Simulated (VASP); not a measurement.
Input of a VASP 6.6.1 run:

The input INCAR:

```
SYSTEM = CsI
PREC = Accurate ; ENCUT = 500
EDIFF = 1E-6 ; ISMEAR = 0
SIGMA = 0.01 ; LREAL = .FALSE.
LASPH = .TRUE. ; NELM = 120
ALGO = Normal ; ISIF = 2
LWAVE = .FALSE. ; LCHARG = .FALSE.
GGA = PE ; NBANDS = 15
GGA_COMPAT = .FALSE.
```

KPOINTS

```
regular mesh
0
G
  6 6 6
  0 0 0
```

The input POSCAR:

```
CsI
1.0
    0.0000000000      3.1394341601      3.1394341601
    3.1394341601      0.0000000000      3.1394341601
    3.1394341601      3.1394341601      0.0000000000
Cs I
1 1
Direct
    0.0000000000      0.0000000000      0.0000000000
    0.5000000000      0.5000000000      0.5000000000
```

Potentials or basis: VASP PAW PBE potentials, release 64 (Cs_sv, I).

Command:

```console
$ cat potpaw_PBE.64/Cs_sv/POTCAR potpaw_PBE.64/I/POTCAR > POTCAR
$ mpirun -np 1 vasp_std > vasp.out
```

(1) What does it give for the band gap on the k mesh?

(2) Predict the pressure.

Answers

(1) 1.86 eV, direct.

(2) 31.4 GPa.

Caveat: spin-orbit coupling is left out, which moves the levels of the heavy elements.

The PBE single point behind this (2 atoms in its input) took 18 s (wall time) on one MPI rank of Intel Xeon 8259CL. The host was shared with other jobs.
